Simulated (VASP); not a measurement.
# La2O3 (P-3m1) in VASP: notebook

La2O3 is run at these levels: PBE, r2SCAN; tasks: single point.

All numbers are computed with VASP 6.6.1; they aren't measurements. Logs are shortened: lines on timing, memory, paths and dates and some standing lists are left out, and cuts for length are marked.

## Step 1: The cell of the first run

The structure is trigonal, space group P-3m1 (No. 164). Conventional cell: a = 4.053 Å, b = 4.053 Å, c = 6.310 Å, α = 90.00°, β = 90.00°, γ = 120.00°. Within 3.2 Å of La (site symmetry 3m) lie 7 O at 2.43 to 2.83 Å. O (site symmetry 3m) has 4 La at 2.43 to 2.47 Å and 6 O at 2.96 to 3.24 Å within 3.3 Å. O (site symmetry -3m) has 6 La at 2.83 Å and 6 O at 3.24 Å within 3.7 Å.

## Step 2: Single point, PBE (strain +3.0%)

The input, INCAR:

```
SYSTEM = La2O3
PREC = Accurate ; ENCUT = 520
EDIFF = 1E-7 ; ISMEAR = -1
SIGMA = 0.02 ; LREAL = .False.
LASPH = .True. ; NELM = 100
ALGO = Normal ; ISIF = 2
LWAVE = .False. ; LCHARG = .False.
GGA = PE ; NBANDS = 28
```

The input, KPOINTS:

```
regular mesh
0
Gamma
  12 12 4
  0 0 0
```

The input, POSCAR:

```
La2O3
1.0
    4.0531545909      0.0000000000      0.0000000000
   -2.0265772955      3.5101348412      0.0000000000
    0.0000000000      0.0000000000      6.3100139675
La O
2 3
Direct
    0.6666666667      0.3333333333      0.7479408896
    0.3333333333      0.6666666667      0.2520591104
    0.6666666667      0.3333333333      0.3561565580
    0.3333333333      0.6666666667      0.6438434420
    0.0000000000      0.0000000000      0.0000000000
```

Potentials or basis: VASP PAW PBE potentials, release 64 (La, O).

Launch:

```bash
$ cat potpaw_PBE.64/La/POTCAR potpaw_PBE.64/O/POTCAR > POTCAR
$ mpirun -np 1 vasp_std > vasp.out
```

OUTCAR:

```text
SYSTEM = La2O3
   PREC = Accurate
   ENCUT = 520
   EDIFF = 1E-7
   ISMEAR = -1
   LREAL = .False.
   LASPH = .True.
   NELM = 100
   ISIF = 2
   GGA = PE

 ion  position               nearest neighbor table
   1  0.667  0.333  0.748-   4 2.43   4 2.43   4 2.43   3 2.47
   2  0.333  0.667  0.252-   3 2.43   3 2.43   3 2.43   4 2.47
   3  0.667  0.333  0.356-   2 2.43   2 2.43   2 2.43   1 2.47
   4  0.333  0.667  0.644-   1 2.43   1 2.43   1 2.43   2 2.47
   5  0.000  0.000  0.000-

  LATTYP: Found a hexagonal cell.
 ALAT       =     4.0531545909
 C/A-ratio  =     1.5568155189

  Lattice vectors:

 A1 = (   4.0531545909,   0.0000000000,   0.0000000000)
 A2 = (  -2.0265772955,   3.5101348412,   0.0000000000)
 A3 = (   0.0000000000,   0.0000000000,   6.3100139675)

Analysis of symmetry for initial positions (statically):
=====================================================================
 Subroutine PRICEL returns:
 Original cell was already a primitive cell.

 Routine SETGRP: Setting up the symmetry group for a
 hexagonal supercell.

 Subroutine GETGRP returns: Found 12 space group operations
 (whereof 12 operations were pure point group operations)
 out of a pool of 24 trial point group operations.

The static configuration has the point symmetry D_3d.

Analysis of symmetry for dynamics (positions and initial velocities):
=====================================================================
 Subroutine PRICEL returns:
 Original cell was already a primitive cell.

 Routine SETGRP: Setting up the symmetry group for a
 hexagonal supercell.

 Subroutine GETGRP returns: Found 12 space group operations
 (whereof 12 operations were pure point group operations)
 out of a pool of 24 trial point group operations.

The dynamic configuration has the point symmetry D_3d.

 Subroutine INISYM returns: Found 12 space group operations
 (whereof 12 operations are pure point group operations),
 and found     1 'primitive' translations

----------------------------------------------------------------------------------------

                                     Primitive cell

  volume of cell :      89.7733

  direct lattice vectors                    reciprocal lattice vectors
     4.053154591  0.000000000  0.000000000     0.246721406  0.142444670  0.000000000
    -2.026577296  3.510134841  0.000000000     0.000000000  0.284889341  0.000000000
     0.000000000  0.000000000  6.310013967     0.000000000  0.000000000  0.158478255

  length of vectors
     4.053154591  4.053154591  6.310013967     0.284889341  0.284889341  0.158478255

  position of ions in fractional coordinates (direct lattice)
     0.666666667  0.333333333  0.747940890
     0.333333333  0.666666667  0.252059110
     0.666666667  0.333333333  0.356156558
     0.333333333  0.666666667  0.643843442
     0.000000000  0.000000000  0.000000000

  ion indices of the primitive-cell ions
   primitive index   ion index
                 1           1
                 2           2
                 3           3
                 4           4
                 5           5

----------------------------------------------------------------------------------------

 KPOINTS: regular mesh

Automatic generation of k-mesh.
 Grid dimensions read from file:
 generate k-points for:   12   12    4

 Generating k-lattice:

  Cartesian coordinates                     Fractional coordinates (reciprocal lattice)
     0.020560117  0.011870389  0.000000000     0.083333333  0.000000000  0.000000000
     0.000000000  0.023740778  0.000000000     0.000000000  0.083333333  0.000000000
     0.000000000  0.000000000  0.039619564     0.000000000  0.000000000  0.250000000

  Length of vectors
     0.023740778  0.023740778  0.039619564

  Shift w.r.t. Gamma in fractional coordinates (k-lattice)
     0.000000000  0.000000000  0.000000000

 Subroutine IBZKPT returns following result:
 ===========================================

 Found     69 irreducible k-points:

 Following reciprocal coordinates:
            Coordinates               Weight
  0.000000  0.000000  0.000000      1.000000
  0.083333  0.000000  0.000000      6.000000
  0.166667  0.000000  0.000000      6.000000
  0.250000  0.000000  0.000000      6.000000
  0.333333  0.000000  0.000000      6.000000
  0.416667  0.000000  0.000000      6.000000
[... 16 lines left out ...]
  0.166667  0.000000  0.250000      6.000000
  0.000000  0.166667  0.250000      6.000000
 [... further k-points ...]
   k-points           NKPTS =     69   k-points in BZ     NKDIM =     69   number of bands    NBANDS=     28
   number of dos      NEDOS =    301   number of ions     NIONS =      5
   total plane-waves  NPLWV =  43200
   dimension x,y,z NGX =    30 NGY =   30 NGZ =   48
   dimension x,y,z NGXF=    60 NGYF=   60 NGZF=   96
   ions per type =               2   3
   NGX,Y,Z   is equivalent  to a cutoff of  12.30, 12.30, 12.65 a.u.
   NGXF,Y,Z  is equivalent  to a cutoff of  24.61, 24.61, 25.29 a.u.
 SYSTEM =  La2O3
   PREC   = accura    normal or accurate (medium, high low for compatibility)
   ISTART =      0    job   : 0-new  1-cont  2-samecut
   ICHARG =      2    charge: 1-file 2-atom 10-const
   ISPIN  =      1    spin polarized calculation?
   LNONCOLLINEAR =      F non collinear calculations
   LSORBIT =      F    spin-orbit coupling
   LASPH  =      T    aspherical Exc in radial PAW
   ENCUT  =  520.0 eV  38.22 Ry    6.18 a.u.   7.54  7.54 11.73*2*pi/ulx,y,z
   NELM   =    100;   NELMIN=  2; NELMDL= -5     # of ELM steps
   EDIFF  = 0.1E-06   stopping-criterion for ELM
   LREAL  =      F    real-space projection
   EDIFFG = 0.1E-05   stopping-criterion for IOM
   NSW    =      0    number of steps for IOM
   IBRION =     -1    ionic relax: 0-MD 1-quasi-New 2-CG
   NFREE  =      0    steps in history (QN), initial steepest desc. (CG)
   ISIF   =      2    stress and relaxation
   ISYM   =      2    0-nonsym 1-usesym 2-fastsym
   POTIM  = 0.5000    time-step for ionic-motion
   TEBEG  =    0.0;   TEEND  =   0.0 temperature during run
   PSTRESS=    0.0 pullay stress
   NELECT =      40.0000    total number of electrons
   NUPDOWN=      -1.0000    fix difference up-down
   EMIN   =  10.00;   EMAX   =-10.00  energy-range for DOS
   EFERMI =   0.00;   METHOD = LEGACY
   ISMEAR =    -1;   SIGMA  =   0.02  broadening in eV -4-tet -1-fermi 0-gaus
   EFERMI_NEDOS =   21; number of points for ismear=-14 and -15
   IALGO  =     38    algorithm
   IMIX   =      4    mixing-type and parameters
     AMIX     =   0.40;   BMIX     =  1.00
     AMIX_MAG =   1.60;   BMIX_MAG =  1.00
  volume/ion in A,a.u.               =      17.95       121.16
  Fermi-wavevector in a.u.,A,eV,Ry     =   1.250391  2.362896 21.272394  1.563477
  Thomas-Fermi vector in A             =   2.384387
   LORBIT       =      0    0 simple, 1 ext, 2 COOP (PROOUT), +10 PAW based schemes
   GGA     = PE    functional components
   LHFCALC =     F    Hartree Fock is set to
   AEXX    =    0.0000 exact exchange contribution
   IVDW    =     0    specifies the selected vdW correction
   LEPSILON=     F    determine dielectric tensor
   LRPA    =     F    only Hartree local field effects (RPA)
 non-spin polarized calculation
  energy-cutoff  :      520.00
  volume of cell :       89.77
 maximum number of plane-waves:      2452
   NGX = 15   NGY = 15   NGZ = 23

 number of electron      40.0000014 magnetization

 Free energy of the ion-electron system (eV)
  ---------------------------------------------------
  ext. energy  EPLUGINS =         0.00000000
  ---------------------------------------------------
  free energy    TOTEN  =       -41.64557935 eV

  energy without entropy =      -41.64557935  energy(sigma->0) =      -41.64557935

 E-fermi :   5.6147     XC(G=0): -10.0156

 val. band max:        5.1643376208   @ k =   0.5000   0.0000   0.5000
 cond. band min:       8.8139019294   @ k =   0.3333   0.3333   0.0000
 fundamental gap:      3.6495643086
 Fermi energy:         5.6147422909

 k-point     1 :       0.0000    0.0000    0.0000
  band No.  band energies     occupation
      1     -25.0315      2.00000
      2     -24.8702      2.00000
      3     -11.5964      2.00000
      4     -10.4622      2.00000
      5      -9.8567      2.00000
      6      -8.5242      2.00000
[... 20 lines left out ...]
     27      10.0486      0.00000
     28      10.1222      0.00000

 k-point     2 :       0.0833    0.0000    0.0000
  band No.  band energies     occupation
      1     -25.0236      2.00000
      2     -24.8671      2.00000
      3     -11.6022      2.00000
      4     -10.5851      2.00000
      5      -9.9453      2.00000
      6      -8.5441      2.00000
[... 20 lines left out ...]
     27      10.0884      0.00000
     28      10.1568      0.00000

 k-point     3 :       0.1667    0.0000    0.0000
  band No.  band energies     occupation
      1     -25.0015      2.00000
      2     -24.8590      2.00000
      3     -11.6314      2.00000
      4     -10.8730      2.00000
      5     -10.1014      2.00000
      6      -8.5959      2.00000
[... 20 lines left out ...]
     27      10.1284      0.00000
     28      10.1747      0.00000

 k-point     4 :       0.2500    0.0000    0.0000
  band No.  band energies     occupation
      1     -24.9697      2.00000
      2     -24.8491      2.00000
      3     -11.7012      2.00000
      4     -11.2038      2.00000
      5     -10.1736      2.00000
      6      -8.6621      2.00000
[... 20 lines left out ...]
     27      10.1044      0.00000
     28      10.1340      0.00000

 k-point     5 :       0.3333    0.0000    0.0000
  band No.  band energies     occupation
      1     -24.9350      2.00000
      2     -24.8418      2.00000
      3     -11.7933      2.00000
      4     -11.4976      2.00000
      5     -10.1225      2.00000
      6      -8.7245      2.00000
[... 20 lines left out ...]
     27      10.0643      0.00000
     28      10.0672      0.00000

 k-point     6 :       0.4167    0.0000    0.0000
  band No.  band energies     occupation
      1     -24.9058      2.00000
      2     -24.8400      2.00000
      3     -11.8592      2.00000
      4     -11.7071      2.00000
      5     -10.0048      2.00000
      6      -8.8477      2.00000
[... 463 lines left out ...]
      5     -10.0165      2.00000
      6      -8.5264      2.00000
[... 20 lines left out ...]
     27       9.9999      0.00000
     28      10.1496      0.00000

 k-point    22 :       0.0000    0.0833    0.2500
  band No.  band energies     occupation
      1     -25.0031      2.00000
      2     -24.8885      2.00000
      3     -11.5634      2.00000
      4     -10.6063      2.00000
      5     -10.0020      2.00000
      6      -8.5157      2.00000
[... 20 lines left out ...]
     27       9.9998      0.00000
     28      10.1305      0.00000

 k-point    23 :       0.1667    0.0000    0.2500
  band No.  band energies     occupation
      1     -24.9827      2.00000
      2     -24.8784      2.00000
      3     -11.6192      2.00000
      4     -10.8905      2.00000
      5     -10.1000      2.00000
      6      -8.5753      2.00000
[... 20 lines left out ...]
     27      10.0495      0.00000
     28      10.1123      0.00000

 k-point    24 :       0.0000    0.1667    0.2500
  band No.  band energies     occupation
      1     -24.9828      2.00000
      2     -24.8783      2.00000
      3     -11.6267      2.00000
      4     -10.9157      2.00000
      5     -10.0098      2.00000
      6      -8.5596      2.00000
[... 20 lines left out ...]
     27      10.0126      0.00000
     28      10.0968      0.00000

 [... further k-points ...]

------------------------ aborting loop because EDIFF is reached ----------------------------------------

  FORCE on cell =-STRESS in cart. coord.  units (eV):
  Direction    XX          YY          ZZ          XY          YZ          ZX
  --------------------------------------------------------------------------------------
  -------------------------------------------------------------------------------------
  Total       -5.0105293     -5.0105293     -3.4186352      0.0000000     -0.0000000      0.0000000
  in kB      -89.4225193    -89.4225193    -61.0121118      0.0000000     -0.0000000      0.0000000
  external PRESSURE =     -79.9523835 kB  Pullay stress =       0.0000000 kB

 VOLUME and BASIS-vectors are now :
 -----------------------------------------------------------------------------
  energy-cutoff  :      520.00
  volume of cell :       89.77
      direct lattice vectors                 reciprocal lattice vectors
     4.053154591  0.000000000  0.000000000     0.246721406  0.142444670  0.000000000
    -2.026577296  3.510134841  0.000000000     0.000000000  0.284889341  0.000000000
     0.000000000  0.000000000  6.310013967     0.000000000  0.000000000  0.158478255

 POSITION                                       TOTAL-FORCE (eV/Angst)
 -----------------------------------------------------------------------------------
      2.02658      1.17004      4.71952        -0.000000      0.000000     -0.037710
     -0.00000      2.34009      1.59050         0.000000     -0.000000      0.037710
      2.02658      1.17004      2.24735         0.000000     -0.000000     -0.006755
     -0.00000      2.34009      4.06266        -0.000000      0.000000      0.006755
      0.00000      0.00000      0.00000         0.000000     -0.000000      0.000000
 -----------------------------------------------------------------------------------
    total drift:                               -0.000000      0.000000     -0.000000

  FREE ENERGIE OF THE ION-ELECTRON SYSTEM (eV)
  ---------------------------------------------------
  free  energy   TOTEN  =       -41.6455793515 eV

  energy  without entropy=      -41.6455793515  energy(sigma->0) =      -41.64557935
```

Wall time 2.2 min (1 thread of Intel Xeon 6975P-C (Granite Rapids), shared host); peak memory 0.3 GiB.

What came out:

```yaml
Free_energy: -41.6456 eV
Pressure: -8.0 GPa
Largest_force: 0.038 eV/Å
Band_gap_on_the_k_mesh: 3.65 eV (least direct gap 3.93 eV)
```

Forces in eV/Å, atoms in the order of the input:
```
La   0.000  0.000 -0.038
La   0.000  0.000  0.038
O    0.000  0.000 -0.007
O    0.000  0.000  0.007
O    0.000  0.000  0.000
```

Stress tensor (GPa, compression positive):
```
-8.94  0.00  0.00
 0.00 -8.94  0.00
 0.00  0.00 -6.10
```

Caveat: the cell differs from its parent crystal (strain +3.0%); the cell stands under tension; spin-orbit coupling is left out, which moves the levels of the heavy elements. A k mesh can miss the band edges.

## Step 3: Single point, PBE (strain +4.0%)

The input, INCAR:

```
SYSTEM = La2O3
PREC = Accurate
ENCUT = 520
EDIFF = 1E-6
ISMEAR = -1
SIGMA = 0.02
LREAL = .False.
LASPH = .True.
NELM = 60
ALGO = Normal
ISIF = 2
LWAVE = .False.
LCHARG = .False.
GGA = PE
NBANDS = 28
```

KPOINTS is that of step 2.

The input, POSCAR:

```
La2O3
1.0
    4.0925056063      0.0000000000      0.0000000000
   -2.0462528032      3.5442138202      0.0000000000
    0.0000000000      0.0000000000      6.3712762391
La O
2 3
Direct
    0.6666666667      0.3333333333      0.7456915459
    0.3333333333      0.6666666667      0.2543084541
    0.6666666667      0.3333333333      0.3575683660
    0.3333333333      0.6666666667      0.6424316340
    0.0000000000      0.0000000000      0.0000000000
```

Potentials or basis: VASP PAW PBE potentials, release 64 (La, O).

Launch:

```bash
$ cat potpaw_PBE.64/La/POTCAR potpaw_PBE.64/O/POTCAR > POTCAR
$ mpirun -np 1 vasp_std > vasp.out
```

Run time: 1.9 min. Hardware: 1 thread of Intel Xeon 6975P-C (Granite Rapids), shared host; peak memory 0.31 GiB.

The run converged. Its results:

* Free energy: -41.4986 eV
* Pressure: -10.2 GPa
* Largest force: 0.037 eV/Å
* Band gap on the k mesh: 3.57 eV (least direct gap 3.80 eV)

Forces in eV/Å, atoms in the order of the input:
```
La   0.000  0.000 -0.037
La   0.000  0.000  0.037
O    0.000  0.000 -0.006
O    0.000  0.000  0.006
O    0.000  0.000  0.000
```

Stress tensor (GPa, compression positive):
```
-11.26   0.00   0.00
  0.00 -11.26   0.00
  0.00   0.00  -7.94
```

Levels at points of the mesh, in eV from the valence-band top:
```tsv
k point	band 18	band 19	band 20	band 21	band 22	band 23
(0.00, 0.00, 0.00)	-0.22	-0.22	-0.06	3.74	4.28	4.28
(0.50, 0.00, 0.00)	-0.69	-0.39	-0.23	3.61	4.21	4.51
(0.00, 0.00, 0.50)	-0.56	-0.15	-0.15	4.14	4.33	4.33
(0.50, 0.00, 0.50)	-0.50	-0.46	0.00	4.02	4.12	4.45
```

Caveat: the cell differs from its parent crystal (strain +4.0%); the cell stands under tension; spin-orbit coupling is left out, which moves the levels of the heavy elements. A k mesh can miss the band edges.

(Part 1 of 2 ends here.)
